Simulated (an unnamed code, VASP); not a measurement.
# FeS2 in VASP and in the unnamed code

```
CELL_PARAMETERS angstrom
4.60848 0.00000 0.00000
0.00000 5.61712 0.00000
0.00000 0.00000 3.51474
ATOMIC_POSITIONS crystal
Fe 0.50000 0.50000 0.50000
Fe 0.00000 0.00000 0.00000
S 0.29934 0.87957 0.50000
S 0.70066 0.12043 0.50000
S 0.20066 0.37957 0.00000
S 0.79934 0.62043 0.00000
```

Change from the starting cell: hydrostatic strain +4.0%.

Alike in both runs: task single point; functional PBE; k mesh 6 × 6 × 8; occupations fermi-dirac, width 0.02 eV; no spin polarisation.

```csv
,VASP,unnamed code
version,VASP 6.6.1,unnamed code
potentials or method,"VASP PAW PBE potentials, release 64 (Fe, S)","plane waves, PAW"
plane-wave cutoff (eV),600,420
valence electrons in the cell,40,56
```

```tsv
	VASP	unnamed code	unnamed code less VASP
pressure (GPa)	-12.9	-13.1	-0.11
traceless stress, the component that is largest in VASP (GPa)	0.40	0.54	+0.147
rms of the force components (eV/Å)	0.150	0.183	+0.0336
```

Atom by atom the forces differ by 0.034 eV/Å (rms over components). VASP's potentials hold 40 valence electrons a cell and the unnamed code's 56, so a difference there can come from the potentials and not from the codes.

Run times:

|  | VASP | unnamed code |
| --- | --- | --- |
| wall time | not given | 3.5 s |
| run on | 1 core | 4 threads |
| processor | Intel Xeon 6975P-C (Granite Rapids) | Intel Xeon Platinum 8488C (Sapphire Rapids) |
| launch command | `mpirun -np 1 vasp_std > vasp.out` | `dft run input.yaml --threads 4 --pin off --max-ram 4608MiB --backend cpu --events-out ev --progress --plain --runs-dir out` |

Each time is that of a single run on a shared host, so it is rough. A time includes anything else that the run computed. The unnamed code was a development build. These times show the scale of the cost.
